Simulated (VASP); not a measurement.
# CaOsC2 (P-6m2) in VASP: further runs, part 2 of 2

VASP 6.6.1. Earlier steps stand in the parts before.

## 3. Single point, PBE

This run uses another cell than the first one, of 17.07 Å³/atom.

INCAR

```
SYSTEM = CaOsC2
PREC = Accurate
ENCUT = 520
EDIFF = 1E-6
ISMEAR = 0
SIGMA = 0.1
LREAL = .False.
LASPH = .True.
NELM = 100
ALGO = Normal
ISIF = 2
LWAVE = .False.
LCHARG = .False.
GGA = PE
NBANDS = 21
```

KPOINTS

```
regular mesh
0
Gamma
  6 6 4
  0 0 0
```

POSCAR

```
CaOsC2
1.0
    3.6124688200      0.0000000000      0.0000000000
   -1.8062344100      3.1284897700      0.0000000000
    0.0000000000      0.0000000000      6.0424451200
Ca Os C
1 1 2
Direct
    0.0000000000      0.0000000000      0.0000000000
    0.3333333300      0.6666666700      0.5000000000
    0.0000000000      0.0000000000      0.4093541500
    0.0000000000      0.0000000000      0.5906458500
```

Potentials or basis: VASP PAW PBE potentials, release 64 (Ca_sv, Os, C).

Started as:

```sh
$ cat potpaw_PBE.64/Ca_sv/POTCAR potpaw_PBE.64/Os/POTCAR potpaw_PBE.64/C/POTCAR > POTCAR
$ mpirun -np 1 vasp_std > vasp.out
```

OUTCAR:

```text
SYSTEM = CaOsC2
   PREC = Accurate
   ENCUT = 520
   EDIFF = 1E-6
   ISMEAR = 0
   LREAL = .False.
   LASPH = .True.
   NELM = 100
   ISIF = 2
   GGA = PE

 ion  position               nearest neighbor table
   1  0.000  0.000  0.000-   3 2.47   4 2.47
   2  0.333  0.667  0.500-   3 2.16   4 2.16   3 2.16   4 2.16   3 2.16   4 2.16
   3  0.000  0.000  0.409-   4 1.10   2 2.16   2 2.16   2 2.16   1 2.47
   4  0.000  0.000  0.591-   3 1.10   2 2.16   2 2.16   2 2.16   1 2.47

  LATTYP: Found a hexagonal cell.
 ALAT       =     3.6124688200
 C/A-ratio  =     1.6726636052

  Lattice vectors:

 A1 = (   3.6124688200,   0.0000000000,   0.0000000000)
 A2 = (  -1.8062344100,   3.1284897700,   0.0000000000)
 A3 = (   0.0000000000,   0.0000000000,   6.0424451200)

Analysis of symmetry for initial positions (statically):
=====================================================================
 Subroutine PRICEL returns:
 Original cell was already a primitive cell.

 Routine SETGRP: Setting up the symmetry group for a
 hexagonal supercell.

 Subroutine GETGRP returns: Found 12 space group operations
 (whereof 12 operations were pure point group operations)
 out of a pool of 24 trial point group operations.

The static configuration has the point symmetry D_3h.

Analysis of symmetry for dynamics (positions and initial velocities):
=====================================================================
 Subroutine PRICEL returns:
 Original cell was already a primitive cell.

 Routine SETGRP: Setting up the symmetry group for a
 hexagonal supercell.

 Subroutine GETGRP returns: Found 12 space group operations
 (whereof 12 operations were pure point group operations)
 out of a pool of 24 trial point group operations.

The dynamic configuration has the point symmetry D_3h.

 Subroutine INISYM returns: Found 12 space group operations
 (whereof 12 operations are pure point group operations),
 and found     1 'primitive' translations

----------------------------------------------------------------------------------------

                                     Primitive cell

  volume of cell :      68.2891

  direct lattice vectors                    reciprocal lattice vectors
     3.612468820  0.000000000  0.000000000     0.276818998  0.159821523  0.000000000
    -1.806234410  3.128489770  0.000000000     0.000000000  0.319643046  0.000000000
     0.000000000  0.000000000  6.042445120     0.000000000  0.000000000  0.165495918

  length of vectors
     3.612468820  3.612468821  6.042445120     0.319643046  0.319643046  0.165495918

  position of ions in fractional coordinates (direct lattice)
     0.000000000  0.000000000  0.000000000
     0.333333330  0.666666670  0.500000000
     0.000000000  0.000000000  0.409354150
     0.000000000  0.000000000  0.590645850

  ion indices of the primitive-cell ions
   primitive index   ion index
                 1           1
                 2           2
                 3           3
                 4           4

----------------------------------------------------------------------------------------

 KPOINTS: regular mesh

Automatic generation of k-mesh.
 Grid dimensions read from file:
 generate k-points for:    6    6    4

 Generating k-lattice:

  Cartesian coordinates                     Fractional coordinates (reciprocal lattice)
     0.046136500  0.026636921  0.000000000     0.166666667  0.000000000  0.000000000
     0.000000000  0.053273841  0.000000000     0.000000000  0.166666667  0.000000000
     0.000000000  0.000000000  0.041373979     0.000000000  0.000000000  0.250000000

  Length of vectors
     0.053273841  0.053273841  0.041373979

  Shift w.r.t. Gamma in fractional coordinates (k-lattice)
     0.000000000  0.000000000  0.000000000

 Subroutine IBZKPT returns following result:
 ===========================================

 Found     21 irreducible k-points:

 Following reciprocal coordinates:
            Coordinates               Weight
  0.000000  0.000000  0.000000      1.000000
  0.166667  0.000000  0.000000      6.000000
  0.333333  0.000000  0.000000      6.000000
  0.500000  0.000000  0.000000      3.000000
  0.166667  0.166667  0.000000      6.000000
  0.333333  0.166667  0.000000     12.000000
[... 13 lines left out ...]
  0.333333  0.166667  0.500000     12.000000
  0.333333  0.333333  0.500000      2.000000
   k-points           NKPTS =     21   k-points in BZ     NKDIM =     21   number of bands    NBANDS=     21
   number of dos      NEDOS =    301   number of ions     NIONS =      4
   total plane-waves  NPLWV =  37632
   dimension x,y,z NGX =    28 NGY =   28 NGZ =   48
   dimension x,y,z NGXF=    56 NGYF=   56 NGZF=   96
   ions per type =               1   1   2
   NGX,Y,Z   is equivalent  to a cutoff of  12.89, 12.89, 13.21 a.u.
   NGXF,Y,Z  is equivalent  to a cutoff of  25.77, 25.77, 26.41 a.u.
 SYSTEM =  CaOsC2
   PREC   = accura    normal or accurate (medium, high low for compatibility)
   ISTART =      0    job   : 0-new  1-cont  2-samecut
   ICHARG =      2    charge: 1-file 2-atom 10-const
   ISPIN  =      1    spin polarized calculation?
   LNONCOLLINEAR =      F non collinear calculations
   LSORBIT =      F    spin-orbit coupling
   LASPH  =      T    aspherical Exc in radial PAW
   ENCUT  =  520.0 eV  38.22 Ry    6.18 a.u.   6.72  6.72 11.23*2*pi/ulx,y,z
   NELM   =    100;   NELMIN=  2; NELMDL= -5     # of ELM steps
   EDIFF  = 0.1E-05   stopping-criterion for ELM
   LREAL  =      F    real-space projection
   EDIFFG = 0.1E-04   stopping-criterion for IOM
   NSW    =      0    number of steps for IOM
   IBRION =     -1    ionic relax: 0-MD 1-quasi-New 2-CG
   NFREE  =      0    steps in history (QN), initial steepest desc. (CG)
   ISIF   =      2    stress and relaxation
   ISYM   =      2    0-nonsym 1-usesym 2-fastsym
   POTIM  = 0.5000    time-step for ionic-motion
   TEBEG  =    0.0;   TEEND  =   0.0 temperature during run
   PSTRESS=    0.0 pullay stress
   NELECT =      26.0000    total number of electrons
   NUPDOWN=      -1.0000    fix difference up-down
   EMIN   =  10.00;   EMAX   =-10.00  energy-range for DOS
   EFERMI =   0.00;   METHOD = LEGACY
   ISMEAR =     0;   SIGMA  =   0.10  broadening in eV -4-tet -1-fermi 0-gaus
   EFERMI_NEDOS =   21; number of points for ismear=-14 and -15
   IALGO  =     38    algorithm
   IMIX   =      4    mixing-type and parameters
     AMIX     =   0.40;   BMIX     =  1.00
     AMIX_MAG =   1.60;   BMIX_MAG =  1.00
  volume/ion in A,a.u.               =      17.07       115.21
  Fermi-wavevector in a.u.,A,eV,Ry     =   1.186539  2.242234 19.155306  1.407875
  Thomas-Fermi vector in A             =   2.322710
   LORBIT       =      0    0 simple, 1 ext, 2 COOP (PROOUT), +10 PAW based schemes
   GGA     = PE    functional components
   LHFCALC =     F    Hartree Fock is set to
   AEXX    =    0.0000 exact exchange contribution
   IVDW    =     0    specifies the selected vdW correction
   LEPSILON=     F    determine dielectric tensor
   LRPA    =     F    only Hartree local field effects (RPA)
 non-spin polarized calculation
 Gauss-broadening in eV      SIGMA  =   0.10
  energy-cutoff  :      520.00
  volume of cell :       68.29
 maximum number of plane-waves:      1859
 NGX is ok and might be reduce to    28

 number of electron      25.9999997 magnetization

 Free energy of the ion-electron system (eV)
  ---------------------------------------------------
  ext. energy  EPLUGINS =         0.00000000
  ---------------------------------------------------
  free energy    TOTEN  =       -25.04794103 eV

  energy without entropy =      -25.03770428  energy(sigma->0) =      -25.04282266

 E-fermi :   4.1061     XC(G=0):  -9.9743

 val. band max:        4.0903963057   @ k =   0.3333   0.3333   0.2500
 cond. band min:       4.1295781229   @ k =   0.3333   0.3333   0.5000
 fundamental gap:      0.0391818172
 Fermi energy:         4.1061223906

 k-point     1 :       0.0000    0.0000    0.0000
  band No.  band energies     occupation
      1     -37.0559      2.00000
      2     -18.0811      2.00000
      3     -18.0811      2.00000
      4     -17.8892      2.00000
      5     -13.8668      2.00000
      6      -3.8127      2.00000
[... 478 lines left out ...]
      5     -13.1548      2.00000
      6      -3.6148      2.00000
[... 13 lines left out ...]
     20       9.7264      0.00000
     21      10.6968      0.00000

------------------------ aborting loop because EDIFF is reached ----------------------------------------

  FORCE on cell =-STRESS in cart. coord.  units (eV):
  Direction    XX          YY          ZZ          XY          YZ          ZX
  --------------------------------------------------------------------------------------
  -------------------------------------------------------------------------------------
  Total       -0.1199563     -0.1199563     25.7750464      0.0000000     -0.0000000      0.0000000
  in kB       -2.8143766     -2.8143766    604.7257714      0.0000000     -0.0000000      0.0000000
  external PRESSURE =     199.6990061 kB  Pullay stress =       0.0000000 kB

 VOLUME and BASIS-vectors are now :
 -----------------------------------------------------------------------------
  energy-cutoff  :      520.00
  volume of cell :       68.29
      direct lattice vectors                 reciprocal lattice vectors
     3.612468820  0.000000000  0.000000000     0.276818998  0.159821523  0.000000000
    -1.806234410  3.128489770  0.000000000     0.000000000  0.319643046  0.000000000
     0.000000000  0.000000000  6.042445120     0.000000000  0.000000000  0.165495918

 POSITION                                       TOTAL-FORCE (eV/Angst)
 -----------------------------------------------------------------------------------
      0.00000      0.00000      0.00000         0.000000     -0.000000      0.000000
     -0.00000      2.08566      3.02122        -0.000000      0.000000      0.000000
      0.00000      0.00000      2.47350         0.000000     -0.000000    -28.135201
      0.00000      0.00000      3.56895         0.000000     -0.000000     28.135201
 -----------------------------------------------------------------------------------
    total drift:                                0.000001     -0.000000      0.000000

  FREE ENERGIE OF THE ION-ELECTRON SYSTEM (eV)
  ---------------------------------------------------
  free  energy   TOTEN  =       -25.0479410326 eV

  energy  without entropy=      -25.0377042783  energy(sigma->0) =      -25.04282266
```

OSZICAR:

```text
N       E                     dE             d eps       ncg     rms          rms(c)
DAV:   1     0.194644401482E+03    0.19464E+03   -0.12578E+04   882   0.116E+03
DAV:   2    -0.158836907473E+02   -0.21053E+03   -0.20174E+03   987   0.330E+02
DAV:   3    -0.327048710018E+02   -0.16821E+02   -0.16418E+02  1092   0.817E+01
DAV:   4    -0.337383451381E+02   -0.10335E+01   -0.10290E+01  1643   0.194E+01
DAV:   5    -0.337449179726E+02   -0.65728E-02   -0.65682E-02  1123   0.130E+00    0.281E+01
DAV:   6    -0.277368848867E+02    0.60080E+01   -0.75782E+01  1296   0.383E+01    0.140E+01
DAV:   7    -0.254190580602E+02    0.23178E+01   -0.22948E+01  1341   0.234E+01    0.775E+00
DAV:   8    -0.251173999234E+02    0.30166E+00   -0.31454E+00  1206   0.670E+00    0.374E+00
DAV:   9    -0.250504652072E+02    0.66935E-01   -0.31427E-01  1184   0.275E+00    0.104E+00
DAV:  10    -0.250485602300E+02    0.19050E-02   -0.22254E-02  1193   0.869E-01    0.383E-01
DAV:  11    -0.250478878563E+02    0.67237E-03   -0.34479E-03  1121   0.353E-01    0.137E-01
DAV:  12    -0.250479175872E+02   -0.29731E-04   -0.34159E-04  1178   0.131E-01    0.428E-02
DAV:  13    -0.250479380827E+02   -0.20496E-04   -0.33153E-05  1170   0.361E-02    0.126E-02
DAV:  14    -0.250479413326E+02   -0.32499E-05   -0.98267E-06  1103   0.168E-02    0.792E-03
DAV:  15    -0.250479410326E+02    0.29999E-06   -0.19088E-06   793   0.690E-03
   1 F= -.25047941E+02 E0= -.25042823E+02  d E =-.102368E-01
```

It took 30 s on 1 thread of Intel Xeon 8481C, shared host; peak memory 0.2 GiB.

Results:

- Free energy: -25.0479 eV
- Pressure: 20.0 GPa
- Largest force: 28.135 eV/Å
- Band gap on the k mesh: zero (bands 13 and 14 overlap by 0.49 eV)

Forces in eV/Å, atoms in the order of the input:
```
Ca    0.000   0.000   0.000
Os    0.000   0.000   0.000
C     0.000   0.000 -28.135
C     0.000   0.000  28.135
```

Stress tensor (GPa, compression positive):
```
-0.28  0.00  0.00
 0.00 -0.28  0.00
 0.00  0.00 60.47
```

Caveat: the stress differs along the axes, from -0 to 60 GPa; spin-orbit coupling is left out, which moves the levels of the heavy elements; forces of over 1 eV/Å act on the atoms, so gaps and moduli don't describe the material at rest.

The gap in the log of VASP goes by the Fermi energy; the results here count the filled bands.